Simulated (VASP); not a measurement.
# Li2O (Fm-3m) in VASP: G0W0 quasiparticle levels with r2SCAN

Aim: the G0W0 quasiparticle levels of Li2O with r2SCAN.

Program: VASP 6.6.1. These are calculated values, not measurements. Logs are shortened: lines on timing, memory, paths and dates and some standing lists are left out, and cuts for length are marked.

### 1 The cell of the first run

Symmetry: Fm-3m, No. 225, cubic system. Conventional cell: a = 4.573 Å, b = 4.573 Å, c = 4.573 Å, α = 90.00°, β = 90.00°, γ = 90.00°. Li (site symmetry -43m) has 4 O at 1.98 Å and 6 Li at 2.29 Å within 2.6 Å. Within 2.6 Å of O (site symmetry m-3m) lie 8 Li at 1.98 Å.

### 2 G0W0 quasiparticle levels, r2SCAN

The input, POSCAR:

```
Li2O
1.0
    0.0000000000      2.2863690217      2.2863690217
    2.2863690217      0.0000000000      2.2863690217
    2.2863690217      2.2863690217      0.0000000000
Li O
2 1
Direct
    0.2500000000      0.2500000000      0.2500000000
    0.7500000000      0.7500000000      0.7500000000
    0.0000000000      0.0000000000      0.0000000000
```

The input, INCAR.step1:

```
SYSTEM = Li2O
  PREC = Accurate
  ENCUT = 500
  EDIFF = 1E-8
  ISMEAR = 0
  SIGMA = 0.01
  LREAL = .FALSE.
  LASPH = .TRUE.
  NELM = 80
  ALGO = Normal
  LWAVE = .TRUE.
  LCHARG = .FALSE.
  METAGGA = R2SCAN
  LMIXTAU = .TRUE.
```

The input, INCAR.step2:

```
SYSTEM = Li2O
  PREC = Accurate
  ENCUT = 500
  EDIFF = 1E-8
  ISMEAR = 0
  SIGMA = 0.01
  LREAL = .FALSE.
  LASPH = .TRUE.
  NELM = 1
  ALGO = Exact
  LWAVE = .TRUE.
  LCHARG = .FALSE.
  METAGGA = R2SCAN
  LMIXTAU = .TRUE.
  NBANDS = 34
  LOPTICS = .TRUE.
  ISTART = 1
```

The input, INCAR.step3:

```
SYSTEM = Li2O
  PREC = Accurate
  ENCUT = 500
  EDIFF = 1E-8
  ISMEAR = 0
  SIGMA = 0.01
  LREAL = .FALSE.
  LASPH = .TRUE.
  ALGO = EVGW0
  LWAVE = .FALSE.
  LCHARG = .FALSE.
  METAGGA = R2SCAN
  LMIXTAU = .TRUE.
  NELMGW = 1
  NBANDS = 34
  ENCUTGW = 60
  NOMEGA = 48
  PRECFOCK = Fast
  ISTART = 1
  NBANDSGW = 12
```

The input, KPOINTS:

```
regular mesh
0
G
  4 4 4
  0 0 0
```

Potentials or basis: VASP PAW PBE potentials, release 64 (Li_GW, O_GW).

The run is started by

```
$ cat potpaw_PBE.64/Li_GW/POTCAR potpaw_PBE.64/O_GW/POTCAR > POTCAR
$ cp INCAR.step1 INCAR
$ mpirun -np 1 vasp_std > vasp.out
$ cp INCAR.step2 INCAR
$ mpirun -np 1 vasp_std > vasp.out
$ cp INCAR.step3 INCAR
$ mpirun -np 1 vasp_std > vasp.out
```

OUTCAR:

```text
SYSTEM = Li2O
   PREC = Accurate
   ENCUT = 500
   EDIFF = 1E-8
   ISMEAR = 0
   LREAL = .FALSE.
   LASPH = .TRUE.
   METAGGA = R2SCAN
   NELMGW = 1
   ENCUTGW = 60
   PRECFOCK = Fast
   ISTART = 1

 ion  position               nearest neighbor table
   1  0.250  0.250  0.250-   3 1.98   3 1.98   3 1.98   3 1.98   2 2.29   2 2.29   2 2.29   2 2.29
                             2 2.29   2 2.29
   2  0.750  0.750  0.750-   3 1.98   3 1.98   3 1.98   3 1.98   1 2.29   1 2.29   1 2.29   1 2.29
                             1 2.29   1 2.29
   3  0.000  0.000  0.000-   2 1.98   2 1.98   2 1.98   1 1.98   1 1.98   1 1.98   2 1.98   1 1.98

  LATTYP: Found a face centered cubic cell.
 ALAT       =     4.5727380434

  Lattice vectors:

 A1 = (   0.0000000000,   2.2863690217,   2.2863690217)
 A2 = (   2.2863690217,   0.0000000000,   2.2863690217)
 A3 = (   2.2863690217,   2.2863690217,   0.0000000000)

Analysis of symmetry for initial positions (statically):
=====================================================================
 Subroutine PRICEL returns:
 Original cell was already a primitive cell.

 Routine SETGRP: Setting up the symmetry group for a
 face centered cubic supercell.

 Subroutine GETGRP returns: Found 48 space group operations
 (whereof 48 operations were pure point group operations)
 out of a pool of 48 trial point group operations.

The static configuration has the point symmetry O_h .

Analysis of symmetry for dynamics (positions and initial velocities):
=====================================================================
 Subroutine PRICEL returns:
 Original cell was already a primitive cell.

 Routine SETGRP: Setting up the symmetry group for a
 face centered cubic supercell.

 Subroutine GETGRP returns: Found 48 space group operations
 (whereof 48 operations were pure point group operations)
 out of a pool of 48 trial point group operations.

The dynamic configuration has the point symmetry O_h .

 Subroutine INISYM returns: Found 48 space group operations
 (whereof 48 operations are pure point group operations),
 and found     1 'primitive' translations

[... 77 lines left out ...]
   ENCUT  =  500.0 eV  36.75 Ry    6.06 a.u.   5.90  5.90  5.90*2*pi/ulx,y,z
   NELM   =     60;   NELMIN=  2; NELMDL=  0     # of ELM steps
   EDIFF  = 0.1E-07   stopping-criterion for ELM
   LREAL  =      F    real-space projection
   EDIFFG = 0.1E-06   stopping-criterion for IOM
   NSW    =      0    number of steps for IOM
   IBRION =     -1    ionic relax: 0-MD 1-quasi-New 2-CG
   NFREE  =      0    steps in history (QN), initial steepest desc. (CG)
   ISIF   =      0    stress and relaxation
   ISYM   =      3    0-nonsym 1-usesym 2-fastsym
   POTIM  = 0.5000    time-step for ionic-motion
   TEBEG  =    0.0;   TEEND  =   0.0 temperature during run
   PSTRESS=    0.0 pullay stress
   NELECT =       8.0000    total number of electrons
   NUPDOWN=      -1.0000    fix difference up-down
   EMIN   =  10.00;   EMAX   =-10.00  energy-range for DOS
   EFERMI =   0.00;   METHOD = LEGACY
   ISMEAR =     0;   SIGMA  =   0.01  broadening in eV -4-tet -1-fermi 0-gaus
   EFERMI_NEDOS =   21; number of points for ismear=-14 and -15
   IALGO  =     38    algorithm
   IMIX   =      4    mixing-type and parameters
     AMIX     =   0.40;   BMIX     =  1.00
     AMIX_MAG =   1.60;   BMIX_MAG =  1.00
  volume/ion in A,a.u.               =       7.97        53.77
  Fermi-wavevector in a.u.,A,eV,Ry     =   1.136620  2.147900 17.577425  1.291904
  Thomas-Fermi vector in A             =   2.273325
   LORBIT       =      0    0 simple, 1 ext, 2 COOP (PROOUT), +10 PAW based schemes
   METAGGA = R2SCAN    functional components
   LHFCALC =     T    Hartree Fock is set to
   PRECFOCK=fast      Normal, Fast or Accurate (Low or Medium for compatibility)
   ENCUT4O =  -1.0   cutoff for four orbital integrals eV
   NKREDX  =     1    reduce k-point grid by
   NKREDY  =     1    reduce k-point grid by
   NKREDZ  =     1    reduce k-point grid by
   AEXX    =    1.0000 exact exchange contribution
   HFSCREEN=    0.0000 screening length (either q_TF or 0.3 A-1)
   HFSCREENC=   0.0000 screening length for correlation (either q_TF or 0.3 A-1)
   ENCUTFOCK=  -1.0 apply spherical cutoff to Coloumb kernel
   IVDW    =     0    specifies the selected vdW correction
   LEPSILON=     F    determine dielectric tensor
   LRPA    =     F    only Hartree local field effects (RPA)
   LRPAFORCE           =     F    calculate RPA forces
   ENCUTGW             =  60.0    cutoff for response function in eV
   ENCUTGWSOFT         =  48.0    soft cutoff for Coulomb kernel in GW response function in eV
   ENCUTLF             =  -1.0    cutoff for local field effects
   NELMGW              =     1    number of iterations in solving QP/BSE equation
   NELMHF              =     1    number of iterations in the inner HF iteration
   NKREDLFX            =     1    NKREDLFY  =   1   NKREDLFZ  =   1
 non-spin polarized calculation
 Gauss-broadening in eV      SIGMA  =   0.01
  energy-cutoff  :      500.00
  volume of cell :       23.90
 maximum number of plane-waves:       620
  NGX = 14; NGY = 14; NGZ = 14
   NGX = 11   NGY = 11   NGZ = 11
 maximum number of plane-waves:        28
 NGX is ok and might be reduce to    10

 QP shifts <psi_nk| G(iteration)W_0 |psi_nk>: iteration 1
 for sc-GW calculations column KS-energies equals QP-energies in previous step
 and V_xc(KS)=  KS-energies - (<T + V_ion + V_H > + <T+V_H+V_ion>^1  + <V_x>^1)

 k-point   1 :       0.0000    0.0000    0.0000
  band No.  KS-energies  QP-energies   sigma(KS)   V_xc(KS)     V^pw_x(r,r')   Z            occupation Imag(sigma)

      1     -19.1134     -20.7797     -22.8066     -20.6150     -30.7322       0.7603       2.0000       1.1699
      2      -2.6113      -3.5263     -20.7046     -19.5492     -24.7213       0.7919       2.0000       0.0995
      3      -2.6113      -3.5263     -20.7046     -19.5492     -24.7213       0.7919       2.0000       0.0995
      4      -2.6113      -3.5263     -20.7046     -19.5492     -24.7213       0.7919       2.0000       0.0995
      5       3.5869       4.4759      -7.9691      -9.0250      -4.6486       0.8419       0.0000      -0.0790
      6      10.6114      11.8484      -6.0551      -7.5160      -2.5168       0.8467       0.0000      -0.0870
      7      10.6114      11.8484      -6.0551      -7.5160      -2.5168       0.8467       0.0000      -0.0870
      8      10.6114      11.8484      -6.0551      -7.5160      -2.5168       0.8467       0.0000      -0.0870
      9      17.8872      18.4423      -5.8337      -6.5514      -1.2350       0.7733       0.0000      -0.4913
     10      17.8872      18.4423      -5.8337      -6.5514      -1.2350       0.7733       0.0000      -0.4913
     11      17.8872      18.4423      -5.8337      -6.5514      -1.2350       0.7733       0.0000      -0.4913
     12      20.0579      21.2723      -6.9335      -8.3676      -2.8744       0.8467       0.0000      -0.3514
[... 100 lines left out ...]
      1     -18.7926     -20.3424     -23.1627     -21.1694     -31.1526       0.7775       2.0000       1.1206
      2      -4.4549      -5.7257     -17.9386     -16.3168     -21.7214       0.7836       2.0000       0.1182
      3      -4.1429      -5.4104     -18.9900     -17.3654     -22.9834       0.7802       2.0000       0.1182
      4      -4.1429      -5.4104     -18.9900     -17.3654     -22.9834       0.7802       2.0000       0.1182
      5       5.4007       6.5514      -8.8361     -10.2210      -5.8440       0.8309       0.0000      -0.0802
      6       9.0126      10.2384      -7.1057      -8.5805      -3.3050       0.8312       0.0000      -0.1061
      7      12.9760      14.4887      -9.5829     -11.4779      -5.4635       0.7982       0.0000      -0.2360
      8      12.9760      14.4887      -9.5829     -11.4779      -5.4635       0.7982       0.0000      -0.2360
      9      17.1127      18.1837      -6.2968      -7.6128      -2.2325       0.8138       0.0000      -0.2113
     10      17.1127      18.1837      -6.2968      -7.6128      -2.2325       0.8138       0.0000      -0.2113
     11      22.3789      23.9108      -7.4496      -9.1972      -2.8909       0.8766       0.0000      -0.7768
     12      23.6787      25.3556      -6.3277      -8.3439      -2.2723       0.8317       0.0000      -0.3766
```

OUTCAR.step1:

```text
SYSTEM = Li2O
   PREC = Accurate
   ENCUT = 500
   EDIFF = 1E-8
   ISMEAR = 0
   LREAL = .FALSE.
   LASPH = .TRUE.
   NELM = 80
[... 293 lines left out ...]
      1.14318      1.14318      1.14318         0.000000      0.000000     -0.000000
      3.42955      3.42955      3.42955         0.000000     -0.000000      0.000000
      0.00000      0.00000      0.00000        -0.000000     -0.000000     -0.000000
 -----------------------------------------------------------------------------------
    total drift:                                0.000000     -0.000000     -0.000000

  FREE ENERGIE OF THE ION-ELECTRON SYSTEM (eV)
  ---------------------------------------------------
  free  energy   TOTEN  =       -16.6273114214 eV

  energy  without entropy=      -16.6273114214  energy(sigma->0) =      -16.62731142
```

OUTCAR.step2:

```text
SYSTEM = Li2O
   PREC = Accurate
   ENCUT = 500
   EDIFF = 1E-8
[... 695 lines left out ...]
  --------------------------------------------------------------------------------------------------------------
     0.00000     2.73451     2.73451     2.73451     0.00000     0.00000     0.00000
     1.04962     2.75314     2.75314     2.75314     0.00000     0.00000     0.00000
     2.09923     2.81332     2.81332     2.81332     0.00000     0.00000     0.00000
     3.14885     2.92852     2.92852     2.92852     0.00000     0.00000     0.00000
     4.19846     3.13456     3.13456     3.13456     0.00000     0.00000     0.00000
     5.24808     3.55179     3.55179     3.55179     0.00000     0.00000     0.00000
[... 92 lines left out ...]
   102.86235     0.95837     0.95837     0.95837    -0.00000    -0.00000     0.00000
   103.91197     0.95932     0.95932     0.95932    -0.00000    -0.00000     0.00000
```

Run time: 47 s. Hardware: 1 thread of Intel Xeon Platinum 8559C (Emerald Rapids), shared host; peak memory 0.21 GiB.

Results:

```yaml
Quasiparticle_gap: 7.48 eV
Least_direct_quasiparticle_gap: 8.00 eV
Band_gap_of_the_starting_levels_on_the_mesh: 5.75 eV
Least_direct_gap_of_the_starting_levels_on_the_mesh: 6.20 eV
```

Caveat: the k points lie up to 0.59 Å⁻¹ apart; bands, screening cutoff and mesh are small and nothing is extrapolated, so the quasiparticle values aren't converged.
